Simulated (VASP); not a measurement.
Runs of VASP 6.6.1 on FeO. The structure is that of space group Fm-3m (No. 225), or close to it. The cells are those of the table. 

```tsv
cell	gap on the mesh (eV)	pressure (GPa)	moment (μB)
a = 3.095 Å, angles 60.4°, 2 atoms	none	-13.0	4.00
a = 3.070 Å, angles 59.3°, 2 atoms	none	(b)	4.00
a = 3.021 Å, angles 57.1°, 2 atoms	none	16.7	3.91
a = 3.045 Å, angles 58.2°, 2 atoms	none	(a)	3.98
```

Alike in all rows: task single point; level PBE+D4; potentials or basis VASP PAW PBE potentials, release 64 (Fe, O); spin collinear, ferromagnetic start; k mesh 14 × 14 × 14; cutoff (eV) 600; smearing fermi-dirac 0.1 eV.

Task: Estimate the missing entries.

Result: (a) 5.5; (b) -5.5.

Caveats: a cell with one magnetic atom can't hold antiferromagnetic order, which such compounds often take; semilocal functionals often make such compounds metallic where correlation or magnetic order opens a gap, which also shifts bond lengths; the cell stands under tension (at least some runs); the cell stands under pressure (at least some runs).

A gap of «none» marks levels without a gap at the run's occupations.

Time and hardware: 4 timed runs behind this (PBE+D4 single point; inputs of 2 atoms) took 5.2 to 7.1 min of wall time each, on one MPI rank of virtual AMD Turin. Launch command: `mpirun -np 1 vasp_std > vasp.out`. The hosts were shared, so the times are rough.
